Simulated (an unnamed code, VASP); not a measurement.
# Two plane-wave programs on MgS

```
Mg S
1.0
     4.29554    0.00000    0.00000
    -2.14777    3.72005    0.00000
     0.00000    0.00000    5.28509
Mg S
2 2
Cartesian
  0.0000 2.4800 1.3213
  2.1478 1.2400 3.9638
  2.1478 1.2400 1.3213
  0.0000 2.4800 3.9638
```

Alike in both runs: task single point; functional HSE06; k mesh 6 × 6 × 4; no spin polarisation.

|  | VASP | unnamed code |
| --- | --- | --- |
| version | VASP 6.6.1 | unnamed code |
| potentials or method | VASP PAW PBE potentials, release 64 (Mg, S) | plane waves, PAW |
| plane-wave cutoff (eV) | 520 | 420 |
| occupations | gaussian, width 0.01 eV | fixed |
| valence electrons in the cell | 16 | 32 |

The unnamed code gave:

* gap on the k mesh at the Fermi level (eV): 4.00
* pressure (GPa): -0.1
* traceless stress, the component that is largest in VASP (GPa): 0.04

**Question.** Which values does VASP return?

**Answer.** gap on the k mesh at the Fermi level (eV): 3.99; pressure (GPa): -0.3; traceless stress, the component that is largest in VASP (GPa): 0.05.

VASP's potentials hold 16 valence electrons a cell and the unnamed code's 32, so a difference there can come from the potentials and not from the codes. The unnamed code's warnings: stress exchange threshold loose, stress scf threshold loose.

Cost of the runs:

|  | VASP | unnamed code |
| --- | --- | --- |
| wall time | not given | 236 s |
| run on | 1 core | 2 threads |
| processor | virtual AMD Turin | Intel Xeon at 2.5 GHz (Skylake/Cascade Lake) |
| launch command | `mpirun -np 1 vasp_std > vasp.out` | `dft run input.yaml --threads 2 --pin off --max-ram 2211MiB --backend cpu --events-out ev --progress --plain --runs-dir out` |

Each time is that of a single run on a shared host, so it is rough. A time includes anything else that the run computed. The unnamed code was a development build.
